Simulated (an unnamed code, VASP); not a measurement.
## CaSe: VASP beside the unnamed code

File POSCAR:

```
CaSe
1.0
    0.0000000000      2.9675264115      2.9675264115
    2.9675264115      0.0000000000      2.9675264115
    2.9675264115      2.9675264115      0.0000000000
Ca Se
1 1
Direct
    0.0000000000      0.0000000000      0.0000000000
    0.5000000000      0.5000000000      0.5000000000
```

Contents of INCAR.step1:

```
SYSTEM = CaSe
  PREC = Accurate
  ENCUT = 520
  EDIFF = 1E-5
  ISMEAR = 0
  SIGMA = 0.01
  LREAL = .False.
  LASPH = .True.
  NELM = 100
  ALGO = Normal
  ISIF = 2
  LWAVE = .True.
  GGA = PE
  NBANDS = 15
```

File INCAR.step2:

```
SYSTEM = CaSe
  PREC = Accurate
  ENCUT = 520
  EDIFF = 1E-6
  ISMEAR = 0
  SIGMA = 0.01
  LREAL = .False.
  LASPH = .True.
  NELM = 100
  ALGO = Normal
  ISIF = 2
  LWAVE = .False.
  LCHARG = .True.
  METAGGA = R2SCAN
  LHFCALC = .True.
  AEXX = 0.1
  LMIXTAU = .True.
  PRECFOCK = Normal
  LELF = .True.
  LVHAR = .True.
  ISTART = 1
  NBANDS = 15
```

KPOINTS

```
Automatic mesh
0
Gamma
  6 6 6
  0 0 0
```

Input for the unnamed code:

```yaml
crystal:
  lattice:
    - [0.0, 2.9675264115, 2.9675264115]
    - [2.9675264115, 0.0, 2.9675264115]
    - [2.9675264115, 2.9675264115, 0.0]
  atoms:
    - { symbol: Ca, position: [0.0, 0.0, 0.0] }
    - { symbol: Se, position: [0.5, 0.5, 0.5] }
kpoints:
  mp_grid: { grid: [6, 6, 6] }
  band_path:
    path:
      - [0.0, 0.0, 0.0]
      - [0.5, 0.0, 0.5]
      - [0.625, 0.25, 0.625]
      - [0.375, 0.375, 0.75]
      - [0.5, 0.5, 0.5]
      - [0.5, 0.25, 0.75]
      - [0.0, 0.5, 0.5]
    npoints: 1
hamiltonian:
  xc: r2scanh
scf:
  occupations: { method: fixed }
  n_extra_bands: 4
output:
  forces: true
  stress: true
  eigenvalues: true
```

Alike in both runs: task single point; functional r2SCANh; k mesh 6 × 6 × 6; no spin polarisation.

```csv
,VASP,unnamed code
version,VASP 6.6.1,unnamed code
potentials or method,"VASP PAW PBE potentials, release 64 (Ca_sv, Se)","plane waves, PAW"
plane-wave cutoff (eV),520,500
occupations,"gaussian, width 0.01 eV",fixed
valence electrons in the cell,16,26
```

|  | VASP | unnamed code | unnamed code less VASP |
| --- | --- | --- | --- |
| gap on the k mesh at the Fermi level (eV) | 3.11 | 3.10 | -0.011 |
| pressure (GPa) | 0.2 | 0.0 | -0.19 |

VASP's potentials were made for PBE, not for r2SCANh. VASP's potentials hold 16 valence electrons a cell and the unnamed code's 26, so a difference there can come from the potentials and not from the codes. The unnamed code's warnings: stress exchange threshold loose, stress scf threshold loose.

Cost of the runs:

- unnamed code: 47 s of wall time on 1 NVIDIA H100 GPU, with 2 threads of an AMD EPYC 7R13 (Zen 3).

Each run was timed once on a host shared with other jobs, which can slow it. A run may also have computed things that aren't shown. The unnamed code was a development build. These times show the scale of the cost.
